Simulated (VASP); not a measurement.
# Mg3BiSb (P3m1) in VASP: single point with PBEsol

Aim: the single point of Mg3BiSb with PBEsol.

All numbers are computed with VASP 6.6.1; they aren't measurements. Logs are shortened: lines on timing, memory, paths and dates and some standing lists are left out, and cuts for length are marked.

### 1 The cell of the first run

It takes space group P3m1 (No. 156, trigonal). The conventional cell has a = 4.616 Å, b = 4.616 Å, c = 7.322 Å, α = 90.00°, β = 90.00°, γ = 120.00°. Mg (site symmetry 3m) has 3 Sb at 3.13 Å and 3 Bi at 3.15 Å and 6 Mg at 3.75 to 3.84 Å within 4.1 Å. Mg (site symmetry 3m) has 3 Sb at 2.85 Å and 1 Bi at 3.01 Å and 6 Mg at 3.29 to 3.75 Å within 3.8 Å. Mg (site symmetry 3m) has 3 Bi at 2.88 Å and 1 Sb at 2.92 Å and 6 Mg at 3.29 to 3.84 Å within 3.9 Å. Within 3.7 Å of Sb (site symmetry 3m) lie 7 Mg at 2.85 to 3.13 Å. Within 3.8 Å of Bi (site symmetry 3m) lie 7 Mg at 2.88 to 3.15 Å.

### 2 Single point, PBEsol

Input file INCAR:

```
ALGO = Normal ; EDIFF = 1E-6
ENCUT = 600 ; GGA = PS
GGA_COMPAT = False ; ISIF = 2
ISMEAR = 0 ; LASPH = True
LCHARG = True ; LELF = True
LREAL = False ; LVHAR = True
LWAVE = False ; NBANDS = 21
NELM = 120 ; PREC = Accurate
SIGMA = 0.01
```

Input file KPOINTS:

```
k-points
0
Gamma
  6 6 2
```

Input file POSCAR:

```
Mg3BiSb
1.0
    4.6161112644      0.0000000000      0.0000000000
   -2.3080556322      3.9976696216      0.0000000000
    0.0000000000      0.0000000000      7.3220464635
Mg Sb Bi
3 1 1
Direct
    0.0000000000      0.0000000000      0.0049908389
    0.3333333333      0.6666666667      0.3643664169
    0.6666666667      0.3333333333      0.6270938860
    0.6666666667      0.3333333333      0.2280596356
    0.3333333333      0.6666666667      0.7754892228
```

Potentials or basis: VASP PAW PBE potentials, release 64 (Mg, Sb, Bi_d).

Started as:

```sh
cat potpaw_PBE.64/Mg/POTCAR potpaw_PBE.64/Sb/POTCAR potpaw_PBE.64/Bi_d/POTCAR > POTCAR
mpirun -np 1 vasp_std > vasp.out
```

OUTCAR:

```text
EDIFF = 1E-6
   ENCUT = 600
   GGA = PS
   ISIF = 2
   ISMEAR = 0
   LASPH = True
   LREAL = False
   NELM = 120
   PREC = Accurate

 ion  position               nearest neighbor table
   1  0.000  0.000  0.005-   4 3.13   4 3.13   4 3.13   5 3.15   5 3.15   5 3.15
   2  0.333  0.667  0.364-   4 2.85   4 2.85   4 2.85   5 3.01   3 3.29   3 3.29   3 3.29
   3  0.667  0.333  0.627-   5 2.88   5 2.88   5 2.88   4 2.92   2 3.29   2 3.29   2 3.29
   4  0.667  0.333  0.228-   2 2.85   2 2.85   2 2.85   3 2.92   1 3.13   1 3.13   1 3.13
   5  0.333  0.667  0.775-   3 2.88   3 2.88   3 2.88   2 3.01   1 3.15   1 3.15   1 3.15

  LATTYP: Found a hexagonal cell.
 ALAT       =     4.6161112644
 C/A-ratio  =     1.5861936691

  Lattice vectors:

 A1 = (   4.6161112644,   0.0000000000,   0.0000000000)
 A2 = (  -2.3080556322,   3.9976696216,   0.0000000000)
 A3 = (   0.0000000000,   0.0000000000,   7.3220464635)

Analysis of symmetry for initial positions (statically):
=====================================================================
 Subroutine PRICEL returns:
 Original cell was already a primitive cell.

 Routine SETGRP: Setting up the symmetry group for a
 hexagonal supercell.

 Subroutine GETGRP returns: Found  6 space group operations
 (whereof  6 operations were pure point group operations)
 out of a pool of 24 trial point group operations.

The static configuration has the point symmetry C_3v.

Analysis of symmetry for dynamics (positions and initial velocities):
=====================================================================
 Subroutine PRICEL returns:
 Original cell was already a primitive cell.

 Routine SETGRP: Setting up the symmetry group for a
 hexagonal supercell.

 Subroutine GETGRP returns: Found  6 space group operations
 (whereof  6 operations were pure point group operations)
 out of a pool of 24 trial point group operations.

The dynamic configuration has the point symmetry C_3v.

 Subroutine INISYM returns: Found  6 space group operations
 (whereof  6 operations are pure point group operations),
 and found     1 'primitive' translations

----------------------------------------------------------------------------------------

                                     Primitive cell

  volume of cell :     135.1188

  direct lattice vectors                    reciprocal lattice vectors
     4.616111264  0.000000000  0.000000000     0.216632560  0.125072867  0.000000000
    -2.308055632  3.997669622  0.000000000     0.000000000  0.250145734  0.000000000
     0.000000000  0.000000000  7.322046464     0.000000000  0.000000000  0.136573840

  length of vectors
     4.616111264  4.616111264  7.322046464     0.250145734  0.250145734  0.136573840

  position of ions in fractional coordinates (direct lattice)
     0.000000000  0.000000000  0.004990839
     0.333333333  0.666666667  0.364366417
     0.666666667  0.333333333  0.627093886
     0.666666667  0.333333333  0.228059636
     0.333333333  0.666666667  0.775489223

  ion indices of the primitive-cell ions
   primitive index   ion index
                 1           1
                 2           2
                 3           3
                 4           4
                 5           5

----------------------------------------------------------------------------------------

 KPOINTS: k-points

Automatic generation of k-mesh.
 Grid dimensions read from file:
 generate k-points for:    6    6    2

 Generating k-lattice:

  Cartesian coordinates                     Fractional coordinates (reciprocal lattice)
     0.036105427  0.020845478  0.000000000     0.166666667 -0.000000000  0.000000000
     0.000000000  0.041690956  0.000000000     0.000000000  0.166666667  0.000000000
     0.000000000  0.000000000  0.068286920     0.000000000  0.000000000  0.500000000

  Length of vectors
     0.041690956  0.041690956  0.068286920

  Shift w.r.t. Gamma in fractional coordinates (k-lattice)
     0.000000000  0.000000000  0.000000000

 Subroutine IBZKPT returns following result:
 ===========================================

 Found     14 irreducible k-points:

 Following reciprocal coordinates:
            Coordinates               Weight
  0.000000  0.000000  0.000000      1.000000
  0.166667  0.000000  0.000000      6.000000
  0.333333  0.000000  0.000000      6.000000
  0.500000  0.000000  0.000000      3.000000
  0.166667  0.166667  0.000000      6.000000
  0.333333  0.166667  0.000000     12.000000
  0.333333  0.333333  0.000000      2.000000
  0.000000  0.000000  0.500000      1.000000
  0.166667  0.000000  0.500000      6.000000
  0.333333  0.000000  0.500000      6.000000
  0.500000  0.000000  0.500000      3.000000
  0.166667  0.166667  0.500000      6.000000
  0.333333  0.166667  0.500000     12.000000
  0.333333  0.333333  0.500000      2.000000
   k-points           NKPTS =     14   k-points in BZ     NKDIM =     14   number of bands    NBANDS=     21
   number of dos      NEDOS =    301   number of ions     NIONS =      5
   total plane-waves  NPLWV =  96000
   dimension x,y,z NGX =    40 NGY =   40 NGZ =   60
   dimension x,y,z NGXF=    80 NGYF=   80 NGZF=  120
   ions per type =               3   1   1
   NGX,Y,Z   is equivalent  to a cutoff of  14.41, 14.41, 13.62 a.u.
   NGXF,Y,Z  is equivalent  to a cutoff of  28.81, 28.81, 27.25 a.u.
 SYSTEM =  unknown system
   PREC   = accura    normal or accurate (medium, high low for compatibility)
   ISTART =      0    job   : 0-new  1-cont  2-samecut
   ICHARG =      2    charge: 1-file 2-atom 10-const
   ISPIN  =      1    spin polarized calculation?
   LNONCOLLINEAR =      F non collinear calculations
   LSORBIT =      F    spin-orbit coupling
   LASPH  =      T    aspherical Exc in radial PAW
   ENCUT  =  600.0 eV  44.10 Ry    6.64 a.u.   9.22  9.22 14.62*2*pi/ulx,y,z
   NELM   =    120;   NELMIN=  2; NELMDL= -5     # of ELM steps
   EDIFF  = 0.1E-05   stopping-criterion for ELM
   LREAL  =      F    real-space projection
   EDIFFG = 0.1E-04   stopping-criterion for IOM
   NSW    =      0    number of steps for IOM
   IBRION =     -1    ionic relax: 0-MD 1-quasi-New 2-CG
   NFREE  =      0    steps in history (QN), initial steepest desc. (CG)
   ISIF   =      2    stress and relaxation
   ISYM   =      2    0-nonsym 1-usesym 2-fastsym
   POTIM  = 0.5000    time-step for ionic-motion
   TEBEG  =    0.0;   TEEND  =   0.0 temperature during run
   PSTRESS=    0.0 pullay stress
   NELECT =      26.0000    total number of electrons
   NUPDOWN=      -1.0000    fix difference up-down
   EMIN   =  10.00;   EMAX   =-10.00  energy-range for DOS
   EFERMI =   0.00;   METHOD = LEGACY
   ISMEAR =     0;   SIGMA  =   0.01  broadening in eV -4-tet -1-fermi 0-gaus
   EFERMI_NEDOS =   21; number of points for ismear=-14 and -15
   IALGO  =     38    algorithm
   IMIX   =      4    mixing-type and parameters
     AMIX     =   0.40;   BMIX     =  1.00
     AMIX_MAG =   1.60;   BMIX_MAG =  1.00
  volume/ion in A,a.u.               =      27.02       182.37
  Fermi-wavevector in a.u.,A,eV,Ry     =   0.945135  1.786047 12.153827  0.893281
  Thomas-Fermi vector in A             =   2.073008
   LORBIT       =      0    0 simple, 1 ext, 2 COOP (PROOUT), +10 PAW based schemes
   GGA     = PS    functional components
   LHFCALC =     F    Hartree Fock is set to
   AEXX    =    0.0000 exact exchange contribution
   IVDW    =     0    specifies the selected vdW correction
   LEPSILON=     F    determine dielectric tensor
   LRPA    =     F    only Hartree local field effects (RPA)
 non-spin polarized calculation
 Gauss-broadening in eV      SIGMA  =   0.01
  energy-cutoff  :      600.00
  volume of cell :      135.12
 maximum number of plane-waves:      4547
 NGX is ok and might be reduce to    40

 number of electron      25.9999999 magnetization

 Free energy of the ion-electron system (eV)
  ---------------------------------------------------
  ext. energy  EPLUGINS =         0.00000000
  ---------------------------------------------------
  free energy    TOTEN  =       -15.54082838 eV

  energy without entropy =      -15.54082838  energy(sigma->0) =      -15.54082838

 E-fermi :   4.4886     XC(G=0):  -8.9530

 val. band max:        4.4138106818   @ k =   0.0000   0.0000   0.0000
 cond. band min:       4.6315891846   @ k =   0.3333   0.3333   0.0000
 fundamental gap:      0.2177785028
 Fermi energy:         4.4885799326

 k-point     1 :       0.0000    0.0000    0.0000
  band No.  band energies     occupation
      1     -17.6139      2.00000
      2     -17.6139      2.00000
      3     -17.6012      2.00000
      4     -17.5740      2.00000
      5     -17.5740      2.00000
      6      -6.7871      2.00000
[... 13 lines left out ...]
     20       8.5293      0.00000
     21       9.1527      0.00000

 k-point     2 :       0.1667    0.0000    0.0000
  band No.  band energies     occupation
      1     -17.6146      2.00000
      2     -17.6129      2.00000
      3     -17.5999      2.00000
      4     -17.5744      2.00000
      5     -17.5729      2.00000
      6      -6.6456      2.00000
[... 13 lines left out ...]
     20       8.4594      0.00000
     21       8.9335      0.00000

 k-point     3 :       0.3333    0.0000    0.0000
  band No.  band energies     occupation
      1     -17.6160      2.00000
      2     -17.6110      2.00000
      3     -17.5973      2.00000
      4     -17.5750      2.00000
      5     -17.5704      2.00000
      6      -6.3153      2.00000
[... 13 lines left out ...]
     20       9.7566      0.00000
     21       9.9062      0.00000
[... 217 lines left out ...]
 k-point    13 :       0.3333    0.1667    0.5000
  band No.  band energies     occupation
      1     -17.6155      2.00000
      2     -17.6112      2.00000
      3     -17.5960      2.00000
      4     -17.5743      2.00000
      5     -17.5702      2.00000
      6      -6.0962      2.00000
[... 13 lines left out ...]
     20       9.7870      0.00000
     21      10.1457      0.00000

 k-point    14 :       0.3333    0.3333    0.5000
  band No.  band energies     occupation
      1     -17.6135      2.00000
      2     -17.6129      2.00000
      3     -17.5954      2.00000
      4     -17.5722      2.00000
      5     -17.5720      2.00000
      6      -6.0121      2.00000
[... 13 lines left out ...]
     20       9.6187      0.00000
     21       9.9765      0.00000

------------------------ aborting loop because EDIFF is reached ----------------------------------------

  FORCE on cell =-STRESS in cart. coord.  units (eV):
  Direction    XX          YY          ZZ          XY          YZ          ZX
  --------------------------------------------------------------------------------------
  -------------------------------------------------------------------------------------
  Total       -0.3417193     -0.3417193     -0.4019048      0.0000000     -0.0000000      0.0000000
  in kB       -4.0519529     -4.0519529     -4.7656057      0.0000000     -0.0000000      0.0000000
  external PRESSURE =      -4.2898371 kB  Pullay stress =       0.0000000 kB

 VOLUME and BASIS-vectors are now :
 -----------------------------------------------------------------------------
  energy-cutoff  :      600.00
  volume of cell :      135.12
      direct lattice vectors                 reciprocal lattice vectors
     4.616111264  0.000000000  0.000000000     0.216632560  0.125072867  0.000000000
    -2.308055632  3.997669622  0.000000000     0.000000000  0.250145734  0.000000000
     0.000000000  0.000000000  7.322046464     0.000000000  0.000000000  0.136573840

 POSITION                                       TOTAL-FORCE (eV/Angst)
 -----------------------------------------------------------------------------------
      0.00000      0.00000      0.03654        -0.000000     -0.000000     -0.004494
     -0.00000      2.66511      2.66791        -0.000000     -0.000000      0.006647
      2.30806      1.33256      4.59161        -0.000000     -0.000000      0.000521
      2.30806      1.33256      1.66986         0.000000     -0.000000     -0.178381
     -0.00000      2.66511      5.67817         0.000000      0.000000      0.175707
 -----------------------------------------------------------------------------------
    total drift:                                0.000000     -0.000000     -0.000234

  FREE ENERGIE OF THE ION-ELECTRON SYSTEM (eV)
  ---------------------------------------------------
  free  energy   TOTEN  =       -15.5408283782 eV

  energy  without entropy=      -15.5408283782  energy(sigma->0) =      -15.54082838
```

Wall time 67 s (1 thread of Intel Xeon 8481C, shared host); peak memory 0.32 GiB.

What came out:

| Quantity | Value |
| --- | --- |
| Free energy | -15.5408 eV |
| Pressure | -0.4 GPa |
| Largest force | 0.178 eV/Å |
| Band gap on the k mesh | 0.22 eV (least direct gap 0.42 eV) |

Forces on the atoms (eV/Å):
```
Mg   0.000  0.000 -0.004
Mg   0.000  0.000  0.007
Mg   0.000  0.000  0.001
Sb   0.000  0.000 -0.178
Bi   0.000  0.000  0.176
```

Levels at points of the mesh, in eV from the valence-band top:
```
           k point  band 9  band 10  band 11  band 12  band 13  band 14  band 15  band 16  band 17  band 18
(0.00, 0.00, 0.00)   -1.08    -1.08    -0.27    -0.27     0.00     0.42     1.02     3.05     3.05     3.85
(0.50, 0.00, 0.00)   -3.77    -3.23    -2.28    -2.19    -0.81     0.34     1.74     2.12     2.81     4.95
(0.00, 0.00, 0.50)   -3.00    -0.89    -0.89    -0.48    -0.48     1.44     1.56     2.70     2.70     3.59
(0.50, 0.00, 0.50)   -4.54    -1.89    -1.76    -1.51    -1.49     0.38     1.13     1.69     2.22     4.52
```

Caveat: the k points lie up to 0.43 Å⁻¹ apart; the PAW data sets were made with another functional, which shifts forces and pressure a little; spin-orbit coupling is left out, which moves the levels of the heavy elements. A k mesh can miss the band edges.
